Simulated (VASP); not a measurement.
Wanted: the native input for a VASP 6.6.1 run.

| Property | Result |
| --- | --- |
| Task | relaxation of cell and atoms |
| Functional | PBE |
| Potentials or basis | VASP PAW PBE potentials, release 64 (Co, Al) |
| Cutoff | 600 eV |
| k mesh | 11 × 11 × 6 |
| Occupations | fermi-dirac, width 0.1 eV |
| Spin | no spin polarisation |
| Target pressure | 10 GPa |
| Dipole correction | no |
| Further INCAR settings | ALGO = Normal; EDIFF = 1e-07; IBRION = 2; EDIFFG = -0.005; NSW = 60; ISIF = 3 |

The structure of AlCo (NiAs type) lies in POSCAR:

```
AlCo
1.0
    3.3654550188      0.0000000000      0.0000000000
   -1.6827275094      2.9145695416      0.0000000000
    0.0000000000      0.0000000000      5.2164552791
Co Al
2 2
Direct
    0.0000000000      0.0000000000      0.0000000000
    0.0000000000      0.0000000000      0.5000000000
    0.3333333333      0.6666666667      0.2500000000
    0.6666666667      0.3333333333      0.7500000000
```

These files were run (other wordings do the same):

INCAR

```
SYSTEM = AlCo
  PREC = Accurate
  ENCUT = 600
  EDIFF = 1E-7
  ISMEAR = -1
  SIGMA = 0.1
  LREAL = .False.
  LASPH = .True.
  NELM = 80
  ALGO = Normal
  ISIF = 3
  LWAVE = .False.
  LCHARG = .False.
  GGA = PE
  IBRION = 2
  NSW = 60
  EDIFFG = -0.005
  PSTRESS = 100.0
```

KPOINTS

```
regular mesh
0
Gamma
  11 11 6
  0 0 0
```

Potentials or basis: VASP PAW PBE potentials, release 64 (Co, Al).

Run with:

```sh
$ cat potpaw_PBE.64/Co/POTCAR potpaw_PBE.64/Al/POTCAR > POTCAR
$ mpirun -np 1 vasp_std > vasp.out
```

It gave:

```
Relaxed volume                                             : 11.55 Å³/atom
Relaxed cell                                               : a = 2.671 Å, b = 2.671 Å, c = 7.477 Å, α = 90.00°, β = 90.00°, γ = 120.00°
Space group after relaxing (to 0.1 Å)                      : P6_3/mmc (No. 194)
Energy change on relaxing (the run minimises the enthalpy) : -313.7 meV/atom
Ionic steps                                                : 19
Pressure after relaxing                                    : 10.0 GPa
Band gap on the k mesh                                     : zero (bands 12 and 13 overlap by 1.45 eV)
```

Caveat: the cell is relaxed towards a set pressure, so the run minimises the enthalpy, not the energy; a cell axis changed by over 15 % at a fixed basis, so the end point is rough; the run has no spin polarisation.

It took 15 min on 1 thread of AMD EPYC 7R43 64-Core Processor (Zen 3) (shared host), peak memory 0.21 GiB.
